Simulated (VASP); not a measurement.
# Cd4Se (F-43m) in VASP: single point with PBE

Aim: the single point of Cd4Se with PBE.

Program: VASP 6.6.1. These are calculated values, not measurements. Logs are shortened: lines on timing, memory, paths and dates and some standing lists are left out, and cuts for length are marked.

**1. The cell of the first run**

It takes space group F-43m (No. 216, cubic). The conventional cell has a = 10.311 Å, b = 10.311 Å, c = 10.311 Å, α = 90.00°, β = 90.00°, γ = 90.00°. Within 3.5 Å of Cd (site symmetry 3m) lie 1 Se at 2.68 Å and 3 Cd at 2.92 Å. Se (site symmetry -43m) has 4 Cd at 2.68 Å within 3.5 Å.

The cell was generated, and may not be a known phase.

**2. Single point, PBE**

Contents of INCAR:

```
SYSTEM = Cd4Se
PREC     = Accurate       ! precision mode
ENCUT    = 500            ! plane-wave cutoff, eV
EDIFF    = 1E-6           ! SCF threshold, eV
ISMEAR   = 0              ! smearing method
SIGMA    = 0.2            ! smearing width, eV
LREAL    = .FALSE.        ! projectors in reciprocal space
LASPH    = .TRUE.         ! aspherical terms in the spheres
NELM     = 120            ! most SCF steps
ALGO     = Normal         ! electronic algorithm
ISIF     = 2              ! what is computed and relaxed
LWAVE    = .FALSE.        ! write WAVECAR
LCHARG   = .FALSE.        ! write CHGCAR
GGA      = PE             ! functional
NBANDS   = 35             ! bands
GGA_COMPAT= .FALSE.
```

Contents of KPOINTS:

```
regular mesh
0
G
  4 4 4
  0 0 0
```

Contents of POSCAR:

```
Cd4Se
1.0
    0.0000000000      5.1553920764      5.1553920764
    5.1553920764      0.0000000000      5.1553920764
    5.1553920764      5.1553920764      0.0000000000
Cd Se
4 1
Direct
    0.3501939670      0.3501939670      0.3501939670
    0.3501939670      0.3501939670      0.9494180991
    0.3501939670      0.9494180991      0.3501939670
    0.9494180991      0.3501939670      0.3501939670
    0.5000000000      0.5000000000      0.5000000000
```

Potentials or basis: VASP PAW PBE potentials, release 64 (Cd, Se).

Run with:

```console
> cat potpaw_PBE.64/Cd/POTCAR potpaw_PBE.64/Se/POTCAR > POTCAR
> mpirun -np 1 vasp_std > vasp.out
```

OUTCAR:

```text
SYSTEM = Cd4Se
   PREC = Accurate
   ENCUT = 500
   EDIFF = 1E-6
   ISMEAR = 0
   LREAL = .FALSE.
   LASPH = .TRUE.
   NELM = 120
   ISIF = 2
   GGA = PE

 ion  position               nearest neighbor table
   1  0.350  0.350  0.350-   5 2.68   3 2.92   4 2.92   2 2.92
   2  0.350  0.350  0.949-   5 2.68   3 2.92   4 2.92   1 2.92
   3  0.350  0.949  0.350-   5 2.68   2 2.92   4 2.92   1 2.92
   4  0.949  0.350  0.350-   5 2.68   2 2.92   3 2.92   1 2.92
   5  0.500  0.500  0.500-   1 2.68   2 2.68   3 2.68   4 2.68

  LATTYP: Found a face centered cubic cell.
 ALAT       =    10.3107841528

  Lattice vectors:

 A1 = (   0.0000000000,   5.1553920764,   5.1553920764)
 A2 = (   5.1553920764,   0.0000000000,   5.1553920764)
 A3 = (   5.1553920764,   5.1553920764,   0.0000000000)

Analysis of symmetry for initial positions (statically):
=====================================================================
 Subroutine PRICEL returns:
 Original cell was already a primitive cell.

 Routine SETGRP: Setting up the symmetry group for a
 face centered cubic supercell.

 Subroutine GETGRP returns: Found 24 space group operations
 (whereof 24 operations were pure point group operations)
 out of a pool of 48 trial point group operations.

The static configuration has the point symmetry T_d .

Analysis of symmetry for dynamics (positions and initial velocities):
=====================================================================
 Subroutine PRICEL returns:
 Original cell was already a primitive cell.

 Routine SETGRP: Setting up the symmetry group for a
 face centered cubic supercell.

 Subroutine GETGRP returns: Found 24 space group operations
 (whereof 24 operations were pure point group operations)
 out of a pool of 48 trial point group operations.

The dynamic configuration has the point symmetry T_d .

 Subroutine INISYM returns: Found 24 space group operations
 (whereof 24 operations are pure point group operations),
 and found     1 'primitive' translations

----------------------------------------------------------------------------------------

                                     Primitive cell

  volume of cell :     274.0407

  direct lattice vectors                    reciprocal lattice vectors
     0.000000000  5.155392076  5.155392076    -0.096985834  0.096985834  0.096985834
     5.155392076  0.000000000  5.155392076     0.096985834 -0.096985834  0.096985834
     5.155392076  5.155392076  0.000000000     0.096985834  0.096985834 -0.096985834

  length of vectors
     7.290825394  7.290825394  7.290825394     0.167984392  0.167984392  0.167984392

  position of ions in fractional coordinates (direct lattice)
     0.350193967  0.350193967  0.350193967
     0.350193967  0.350193967  0.949418099
     0.350193967  0.949418099  0.350193967
     0.949418099  0.350193967  0.350193967
     0.500000000  0.500000000  0.500000000

  ion indices of the primitive-cell ions
   primitive index   ion index
                 1           1
                 2           2
                 3           3
                 4           4
                 5           5

----------------------------------------------------------------------------------------

 KPOINTS: regular mesh

Automatic generation of k-mesh.
 Grid dimensions read from file:
 generate k-points for:    4    4    4

 Generating k-lattice:

  Cartesian coordinates                     Fractional coordinates (reciprocal lattice)
    -0.024246458  0.024246458  0.024246458     0.250000000  0.000000000  0.000000000
     0.024246458 -0.024246458  0.024246458     0.000000000  0.250000000  0.000000000
     0.024246458  0.024246458 -0.024246458     0.000000000  0.000000000  0.250000000

  Length of vectors
     0.041996098  0.041996098  0.041996098

  Shift w.r.t. Gamma in fractional coordinates (k-lattice)
     0.000000000  0.000000000  0.000000000

 Subroutine IBZKPT returns following result:
 ===========================================

 Found      8 irreducible k-points:

 Following reciprocal coordinates:
            Coordinates               Weight
  0.000000  0.000000  0.000000      1.000000
  0.250000  0.000000  0.000000      8.000000
  0.500000  0.000000  0.000000      4.000000
  0.250000  0.250000  0.000000      6.000000
  0.500000  0.250000  0.000000     24.000000
 -0.250000  0.250000  0.000000     12.000000
  0.500000  0.500000  0.000000      3.000000
 -0.250000  0.500000  0.250000      6.000000
   k-points           NKPTS =      8   k-points in BZ     NKDIM =      8   number of bands    NBANDS=     35
   number of dos      NEDOS =    301   number of ions     NIONS =      5
   total plane-waves  NPLWV = 157464
   dimension x,y,z NGX =    54 NGY =   54 NGZ =   54
   dimension x,y,z NGXF=   108 NGYF=  108 NGZF=  108
   ions per type =               4   1
   NGX,Y,Z   is equivalent  to a cutoff of  12.31, 12.31, 12.31 a.u.
   NGXF,Y,Z  is equivalent  to a cutoff of  24.63, 24.63, 24.63 a.u.
 SYSTEM =  Cd4Se
   PREC   = accura    normal or accurate (medium, high low for compatibility)
   ISTART =      0    job   : 0-new  1-cont  2-samecut
   ICHARG =      2    charge: 1-file 2-atom 10-const
   ISPIN  =      1    spin polarized calculation?
   LNONCOLLINEAR =      F non collinear calculations
   LSORBIT =      F    spin-orbit coupling
   LASPH  =      T    aspherical Exc in radial PAW
   ENCUT  =  500.0 eV  36.75 Ry    6.06 a.u.  13.29 13.29 13.29*2*pi/ulx,y,z
   NELM   =    120;   NELMIN=  2; NELMDL= -5     # of ELM steps
   EDIFF  = 0.1E-05   stopping-criterion for ELM
   LREAL  =      F    real-space projection
   EDIFFG = 0.1E-04   stopping-criterion for IOM
   NSW    =      0    number of steps for IOM
   IBRION =     -1    ionic relax: 0-MD 1-quasi-New 2-CG
   NFREE  =      0    steps in history (QN), initial steepest desc. (CG)
   ISIF   =      2    stress and relaxation
   ISYM   =      2    0-nonsym 1-usesym 2-fastsym
   POTIM  = 0.5000    time-step for ionic-motion
   TEBEG  =    0.0;   TEEND  =   0.0 temperature during run
   PSTRESS=    0.0 pullay stress
   NELECT =      54.0000    total number of electrons
   NUPDOWN=      -1.0000    fix difference up-down
   EMIN   =  10.00;   EMAX   =-10.00  energy-range for DOS
   EFERMI =   0.00;   METHOD = LEGACY
   ISMEAR =     0;   SIGMA  =   0.20  broadening in eV -4-tet -1-fermi 0-gaus
   EFERMI_NEDOS =   21; number of points for ismear=-14 and -15
   IALGO  =     38    algorithm
   IMIX   =      4    mixing-type and parameters
     AMIX     =   0.40;   BMIX     =  1.00
     AMIX_MAG =   1.60;   BMIX_MAG =  1.00
  volume/ion in A,a.u.               =      54.81       369.86
  Fermi-wavevector in a.u.,A,eV,Ry     =   0.952652  1.800252 12.347917  0.907546
  Thomas-Fermi vector in A             =   2.081235
   LORBIT       =      0    0 simple, 1 ext, 2 COOP (PROOUT), +10 PAW based schemes
   GGA     = PE    functional components
   LHFCALC =     F    Hartree Fock is set to
   AEXX    =    0.0000 exact exchange contribution
   IVDW    =     0    specifies the selected vdW correction
   LEPSILON=     F    determine dielectric tensor
   LRPA    =     F    only Hartree local field effects (RPA)
 non-spin polarized calculation
 Gauss-broadening in eV      SIGMA  =   0.20
  energy-cutoff  :      500.00
  volume of cell :      274.04
 maximum number of plane-waves:      6982
 NGX is ok and might be reduce to    54

 number of electron      53.9999999 magnetization

 Free energy of the ion-electron system (eV)
  ---------------------------------------------------
  ext. energy  EPLUGINS =         0.00000000
  ---------------------------------------------------
  free energy    TOTEN  =        -5.05227066 eV

  energy without entropy =       -4.90969656  energy(sigma->0) =       -4.98098361

 E-fermi :  -1.1272     XC(G=0):  -6.0031

 val. band max:       -1.1418380131   @ k =  -0.2500   0.2500   0.0000
 cond. band min:      -1.1131538666   @ k =  -0.2500   0.5000   0.2500
 fundamental gap:      0.0286841465
 Fermi energy:        -1.1272123881

 k-point     1 :       0.0000    0.0000    0.0000
  band No.  band energies     occupation
      1     -14.5917      2.00000
      2     -10.1410      2.00000
      3     -10.1410      2.00000
      4     -10.1410      2.00000
      5     -10.0607      2.00000
      6      -9.9965      2.00000
[... 27 lines left out ...]
     34       2.6808      0.00000
     35       4.4980      0.00000

 k-point     2 :       0.2500    0.0000    0.0000
  band No.  band energies     occupation
      1     -14.5791      2.00000
      2     -10.3063      2.00000
      3     -10.1120      2.00000
      4     -10.1120      2.00000
      5     -10.0520      2.00000
      6      -9.9877      2.00000
[... 27 lines left out ...]
     34       2.6720      0.00000
     35       3.9107      0.00000

 k-point     3 :       0.5000    0.0000    0.0000
  band No.  band energies     occupation
      1     -14.5663      2.00000
      2     -10.4271      2.00000
      3     -10.0830      2.00000
      4     -10.0830      2.00000
      5     -10.0493      2.00000
      6      -9.9738      2.00000
[... 27 lines left out ...]
     34       2.6240      0.00000
     35       3.9492      0.00000

 k-point     4 :       0.2500    0.2500    0.0000
  band No.  band energies     occupation
      1     -14.5749      2.00000
      2     -10.3589      2.00000
      3     -10.0933      2.00000
      4     -10.0933      2.00000
      5     -10.0460      2.00000
      6      -9.9963      2.00000
[... 27 lines left out ...]
     34       2.5367      0.00000
     35       4.4699      0.00000

 k-point     5 :       0.5000    0.2500    0.0000
  band No.  band energies     occupation
      1     -14.5620      2.00000
      2     -10.4728      2.00000
      3     -10.0626      2.00000
      4     -10.0583      2.00000
      5     -10.0335      2.00000
      6      -9.9874      2.00000
[... 27 lines left out ...]
     34       2.9763      0.00000
     35       3.8705      0.00000

 k-point     6 :      -0.2500    0.2500    0.0000
  band No.  band energies     occupation
      1     -14.5663      2.00000
      2     -10.4340      2.00000
      3     -10.0758      2.00000
      4     -10.0753      2.00000
      5     -10.0403      2.00000
      6      -9.9845      2.00000
[... 27 lines left out ...]
     34       2.7908      0.00000
     35       3.6911      0.00000

 k-point     7 :       0.5000    0.5000    0.0000
  band No.  band energies     occupation
      1     -14.5577      2.00000
      2     -10.5116      2.00000
      3     -10.0358      2.00000
      4     -10.0354      2.00000
      5     -10.0354      2.00000
      6      -9.9965      2.00000
[... 27 lines left out ...]
     34       3.1907      0.00000
     35       3.4066      0.00000

 k-point     8 :      -0.2500    0.5000    0.2500
  band No.  band energies     occupation
      1     -14.5577      2.00000
      2     -10.5096      2.00000
      3     -10.0573      2.00000
      4     -10.0355      2.00000
      5     -10.0125      2.00000
      6      -9.9966      2.00000
[... 27 lines left out ...]
     34       3.3588      0.00000
     35       3.7193      0.00000

------------------------ aborting loop because EDIFF is reached ----------------------------------------

  FORCE on cell =-STRESS in cart. coord.  units (eV):
  Direction    XX          YY          ZZ          XY          YZ          ZX
  --------------------------------------------------------------------------------------
  -------------------------------------------------------------------------------------
  Total        1.2912443      1.2912443      1.2912443     -0.0000000     -0.0000000      0.0000000
  in kB        7.5492516      7.5492516      7.5492516     -0.0000000     -0.0000000      0.0000000
  external PRESSURE =       7.5492516 kB  Pullay stress =       0.0000000 kB

 VOLUME and BASIS-vectors are now :
 -----------------------------------------------------------------------------
  energy-cutoff  :      500.00
  volume of cell :      274.04
      direct lattice vectors                 reciprocal lattice vectors
     0.000000000  5.155392076  5.155392076    -0.096985834  0.096985834  0.096985834
     5.155392076  0.000000000  5.155392076     0.096985834 -0.096985834  0.096985834
     5.155392076  5.155392076  0.000000000     0.096985834  0.096985834 -0.096985834

 POSITION                                       TOTAL-FORCE (eV/Angst)
 -----------------------------------------------------------------------------------
      3.61077      3.61077      3.61077         0.027553      0.027553      0.027553
      6.70001      6.70001      3.61077        -0.027553     -0.027553      0.027553
      6.70001      3.61077      6.70001        -0.027553      0.027553     -0.027553
      3.61077      6.70001      6.70001         0.027553     -0.027553     -0.027553
      5.15539      5.15539      5.15539         0.000000      0.000000      0.000000
 -----------------------------------------------------------------------------------
    total drift:                               -0.000000     -0.000000     -0.000000

  FREE ENERGIE OF THE ION-ELECTRON SYSTEM (eV)
  ---------------------------------------------------
  free  energy   TOTEN  =        -5.0522706563 eV

  energy  without entropy=       -4.9096965575  energy(sigma->0) =       -4.98098361
```

Wall time 1.8 min (1 thread of Intel Xeon 8481C, shared host); peak memory 0.41 GiB.

Results:

* Free energy: -5.0523 eV
* Pressure: 0.8 GPa
* Largest force: 0.048 eV/Å
* Band gap on the k mesh: zero (bands 27 and 28 overlap by 0.86 eV)

Forces in eV/Å, atoms in the order of the input:
```
Cd   0.028  0.028  0.028
Cd  -0.028 -0.028  0.028
Cd  -0.028  0.028 -0.028
Cd   0.028 -0.028 -0.028
Se   0.000  0.000  0.000
```

Levels at points of the mesh, in eV from the Fermi level:
```tsv
k point	band 25	band 26	band 27	band 28	band 29	band 30	band 31	band 32
(0.00, 0.00, 0.00)	-3.58	-0.48	-0.48	-0.48	1.94	2.19	2.19	3.81
(0.50, 0.00, 0.00)	-3.36	-0.58	-0.15	-0.15	2.11	2.58	2.58	3.39
(0.50, 0.50, 0.00)	-2.93	-1.26	0.38	0.38	1.87	1.91	3.28	3.28
```

The gap in the log of VASP goes by the Fermi energy; the results here count the filled bands.